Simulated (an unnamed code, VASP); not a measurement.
## Mg in VASP and in the unnamed code

```
Mg
1.0
     3.17202    0.00000    0.00000
    -1.58601    2.74705    0.00000
     0.00000    0.00000    5.14120
Mg
2
Cartesian
  0.0000 1.8314 1.2853
  1.5860 0.9157 3.8559
```

Alike in both runs: task relaxation of cell and atoms; functional PBEsol; k mesh 15 × 15 × 8; occupations gaussian, width 0.1 eV; no spin polarisation.

|  | VASP | unnamed code |
| --- | --- | --- |
| version | VASP 6.6.1 | unnamed code |
| potentials or method | VASP PAW PBE potentials, release 64 (Mg) | scalar-relativistic, plane waves, PAW |
| plane-wave cutoff (eV) | 600 | 420 |
| valence electrons in the cell | 4 | 20 |

|  | VASP | unnamed code | unnamed code less VASP |
| --- | --- | --- | --- |
| gap on the k mesh at the Fermi level, each at its own relaxed structure (eV) | none | none | - |
| relaxed volume (Å³/atom) | 22.48 | 22.50 | +0.015 |
| relaxed length of the cell vector where the two differ most in proportion (Å) | 3.188 | 3.189 | +0.0009 |

VASP's potentials were made for PBE, not for PBEsol. A gap of «none» marks a metal or a gap that the smearing closes. VASP's potentials hold 4 valence electrons a cell and the unnamed code's 20, so a difference there can come from the potentials and not from the codes.
